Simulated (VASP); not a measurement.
Wanted: the native input for a VASP 6.6.1 run.

- Task: single point
- Functional: PBEsol
- Potentials or basis: VASP PAW PBE potentials, release 64 (K_sv, Cl)
- Cutoff: 520 eV
- k mesh: 1 × 1 × 1
- Occupations: fermi-dirac, width 0.05 eV
- Spin: no spin polarisation
- Dipole correction: no
- Further INCAR settings: LREAL = Auto; ALGO = Normal; EDIFF = 1e-06; NBANDS = 72

The structure of K7Cl8 (a cell with a defect) lies in POSCAR:

```
K7Cl8
1.0
    0.0000000000      6.2747260000      6.2747260000
    6.2747260000      0.0000000000      6.2747260000
    6.2747260000      6.2747260000      0.0000000000
K Cl
7 8
Direct
    0.0183593674     -0.0824418469     -0.0476196092
   -0.0001593695      0.4865551101      0.0449422015
   -0.0524963162      0.5794197229      0.4832083505
    0.4753434652      0.0554526206      0.0040400170
    0.4702914518     -0.0203435178      0.5298637741
    0.6066798773      0.4851446900     -0.0157218020
    0.4528883014      0.5340870661      0.4687615045
    0.2818529447      0.3261257942      0.2401778181
    0.2009330766      0.2666411250      0.7699937814
    0.2632624915      0.8066009576      0.1399901765
    0.3560394510      0.6094369698      0.7889985953
    0.7423909825      0.2446003220      0.2877416480
    0.7901301188      0.2724820175      0.7472437840
    0.6895679588      0.7837394015      0.2644497943
    0.6900380989      0.8326100614      0.7410841525
```

The input as run:

INCAR

```
ALGO = Normal
EDIFF = 1E-6
ENCUT = 520
GGA = PS
ISIF = 2
ISMEAR = -1
LASPH = T
LCHARG = T
LELF = T
LREAL = Auto
LVHAR = T
LWAVE = F
NBANDS = 72
NELM = 100
PREC = Accurate
SIGMA = 0.05
```

KPOINTS

```
k-points
0
Gamma
  1 1 1
```

Potentials or basis: VASP PAW PBE potentials, release 64 (K_sv, Cl).

Launch:

```sh
$ cat potpaw_PBE.64/K_sv/POTCAR potpaw_PBE.64/Cl/POTCAR > POTCAR
$ mpirun -np 1 vasp_gam > vasp.out
```

Results of the run:

```
Pressure               : 0.6 GPa
Largest force          : 0.790 eV/Å
Band gap on the k mesh : zero (an odd number of electrons rules out a gap without spin polarisation)
```

Caveat: the k points lie up to 0.87 Å⁻¹ apart, too coarse for converged energies and pressures of a metal; the PAW data sets were made with another functional, which shifts forces and pressure a little; an odd number of electrons without spin polarisation forces a metal; a magnetic or distorted state may lie lower.

Run time: 110 s on 1 thread of Intel(R) Xeon(R) Platinum 8488C (Sapphire Rapids) (shared host), peak memory 0.63 GiB.
